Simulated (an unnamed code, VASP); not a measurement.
# One calculation of CdSe4, two programs

```
Cd Se
1.0
    -3.19062    3.19062    3.19062
     3.19062   -3.19062    3.19062
     3.19062    3.19062   -3.19062
Cd Se
1 4
Direct
  0.00000 0.00000 0.00000
  0.00000 0.00000 0.50015
  0.00000 0.50015 0.00000
  0.50015 0.00000 0.00000
  0.49985 0.49985 0.49985
```

Alike in both runs: functional PBE; k mesh 4 × 4 × 4; occupations gaussian, width 0.2 eV; no spin polarisation.

The unnamed code relaxed the structure, and its values are those at the end. VASP's run is a single point on that final structure, the one shown.

|  | VASP | unnamed code |
| --- | --- | --- |
| version | VASP 6.6.1 | unnamed code |
| potentials or method | VASP PAW PBE potentials, release 64 (Cd, Se), cutoff 500 eV | scalar-relativistic, plane waves, PAW |
| valence electrons in the cell | 36 | 84 |

The unnamed code gave:

* gap on the k mesh at the Fermi level (eV): none
* pressure (GPa): 0.3

Estimate VASP's values.

gap on the k mesh at the Fermi level (eV): none; pressure (GPa): 0.5.

A gap of «none» marks a metal or a gap that the smearing closes. VASP's potentials hold 36 valence electrons a cell and the unnamed code's 84, so a difference there can come from the potentials and not from the codes.

Run times:

|  | unnamed code | VASP |
| --- | --- | --- |
| wall time | 4.1 s | not given |
| run on | 1 thread | 1 core |
| processor | AMD EPYC 9R45 (Zen 5) | AMD EPYC 7R13 (Zen 3) |
| launch command | `dft run input.yaml --threads 1 --pin off --max-ram 2560MiB --backend cpu --events-out ev --progress --plain --runs-dir out` | `mpirun -np 1 vasp_std > vasp.out` |

Each run was timed once on a shared host, so it is rough. The unnamed code's time covers its whole relaxation, of 3 steps. The unnamed code was a development build.
